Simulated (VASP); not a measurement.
Ho3O:

```
CELL_PARAMETERS angstrom
4.54784 0.00000 0.00000
0.00000 4.54784 0.00000
0.00000 0.00000 4.54784
ATOMIC_POSITIONS crystal
Ho 0.50000 0.00000 0.00000
Ho 0.00000 0.50000 0.00000
Ho 0.00000 0.00000 0.50000
O 0.50000 0.50000 0.50000
```

The cell was generated, and may not be a known phase.

Base run:

| Item | Value |
| --- | --- |
| Program | VASP 6.6.1 |
| Functional | PBE |
| Potentials or basis | VASP PAW PBE potentials, release 64 (Ho, O) |
| Cutoff | 800 eV |
| k mesh | 10 × 10 × 10 |
| Occupations | gaussian, width 0.1 eV |
| Spin | no spin polarisation |

Its results: band gap on the k mesh zero (an odd number of electrons rules out a gap without spin polarisation); pressure -2.9 GPa.

The run is repeated on the same cell with these changes: potentials or basis from VASP PAW PBE potentials, release 64 (Ho, O) to VASP PAW PBE potentials, release 64 (Ho_3, O), 4f in core; cutoff from 800 eV to 600 eV; further incar settings from ALGO = All; EDIFF = 1e-06; NBANDS = 42 to ALGO = Normal; EDIFF = 1e-06; NBANDS = 24; valence electrons from 69 to 33. What comes out?

Band gap on the k mesh zero (an odd number of electrons rules out a gap without spin polarisation); pressure 0.4 GPa.

Caveats: spin-orbit coupling is left out, which moves the levels of the heavy elements; the run has no spin polarisation; semilocal functionals describe open f shells poorly, which spoils levels, moments and volumes (at least some runs); the 4f electrons are frozen in the core, so they carry no moment and show no levels (at least some runs).

Time and hardware: of two timed runs behind this (PBE single point; inputs of 4 atoms), the shorter took 68 s of wall time and the longer 11 min, on 1 to 4 MPI ranks of AMD EPYC 9R45 (Zen 5) or Intel Xeon Platinum 8259CL (Skylake/Cascade Lake). Launch command of the longer: `mpirun -np 4 vasp_std > vasp.out`. The hosts were shared, so the times are rough.
